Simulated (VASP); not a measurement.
## PbSe: single point with r2SCAN

Crystal: PbSe.

```
Pb Se
1.0
     0.00000    3.12964    3.12964
     3.12964    0.00000    3.12964
     3.12964    3.12964    0.00000
Pb Se
1 1
Direct
  0.50000 0.50000 0.50000
  0.00000 0.00000 0.00000
```

* Program: VASP 6.6.1
* Task: single point
* Functional: r2SCAN
* Potentials or basis: VASP PAW PBE potentials, release 64 (Pb_d, Se)
* Cutoff: 520 eV
* k mesh: 10 × 10 × 10
* Occupations: gaussian, width 0.05 eV
* Spin: no spin polarisation

```
Pressure               : -1.9 GPa
Band gap on the k mesh : 0.79 eV
```

Levels at points of the mesh, in eV from the valence-band top:
| k point | band 6 | band 7 | band 8 | band 9 | band 10 | band 11 | band 12 | band 13 | band 14 | band 15 |
| --- | --- | --- | --- | --- | --- | --- | --- | --- | --- | --- |
| (0.00, 0.00, 0.00) | -13.53 | -6.42 | -1.66 | -1.66 | -1.66 | 4.94 | 4.94 | 4.94 | 7.15 | 7.15 |
| (0.50, 0.00, 0.00) | -12.58 | -8.64 | -1.29 | -1.29 | 0.00 | 0.79 | 2.11 | 2.11 | 9.04 | 10.56 |
| (0.50, 0.50, 0.00) | -12.28 | -7.39 | -4.54 | -2.91 | -2.91 | 4.35 | 5.78 | 5.78 | 6.23 | 11.75 |

Run time: 90 s on 1 thread of Intel(R) Xeon(R) 6975P-C (Granite Rapids), with other jobs on the host, peak memory 0.24 GiB.

Caveat: the PAW data sets were made with another functional, which shifts forces and pressure a little; spin-orbit coupling is left out, which moves the levels of the heavy elements. A k mesh can miss the band edges.
